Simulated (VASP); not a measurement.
A run of VASP 6.6.1 is set up as follows.

The input INCAR:

```
SYSTEM = BeH2
PREC     = Accurate       ! precision mode
ENCUT    = 600            ! plane-wave cutoff, eV
EDIFF    = 1E-6           ! SCF threshold, eV
ISMEAR   = 0              ! smearing method
SIGMA    = 0.05           ! smearing width, eV
LREAL    = .FALSE.        ! projectors in reciprocal space
LASPH    = .TRUE.         ! aspherical terms in the spheres
NELM     = 120            ! most SCF steps
ALGO     = Normal         ! electronic algorithm
ISIF     = 2              ! what is computed and relaxed
LWAVE    = .FALSE.        ! write WAVECAR
LCHARG   = .FALSE.        ! write CHGCAR
GGA      = PE             ! functional
NBANDS   = 9              ! bands
GGA_COMPAT= .FALSE.
```

KPOINTS

```
Automatic mesh
0
G
  8 8 8
  0 0 0
```

POSCAR

```
BeH2
1.0
    0.0000000000      2.0476041567      2.0476041567
    2.0476041567      0.0000000000      2.0476041567
    2.0476041567      2.0476041567      0.0000000000
Be H
1 2
Direct
    0.0000000000      0.0000000000      0.0000000000
    0.2500000000      0.2500000000      0.2500000000
    0.7500000000      0.7500000000      0.7500000000
```

Potentials or basis: VASP PAW PBE potentials, release 64 (Be, H).

Command:

```sh
$ cat potpaw_PBE.64/Be/POTCAR potpaw_PBE.64/H/POTCAR > POTCAR
$ mpirun -np 1 vasp_std > vasp.out
```

Question: Predict the band gap on the k mesh.

Answer: Zero (band 2 reaches 7.81 eV, above the bottom of band 3 at 3.54 eV).

Question: Predict the pressure.

Answer: -8.4 GPa.

Cost: the PBE single point behind this (3 atoms in its input) took 5.6 s of wall time on one MPI rank of Intel Xeon Platinum 8488C (Sapphire Rapids). The host was shared with other jobs, which can slow a run.
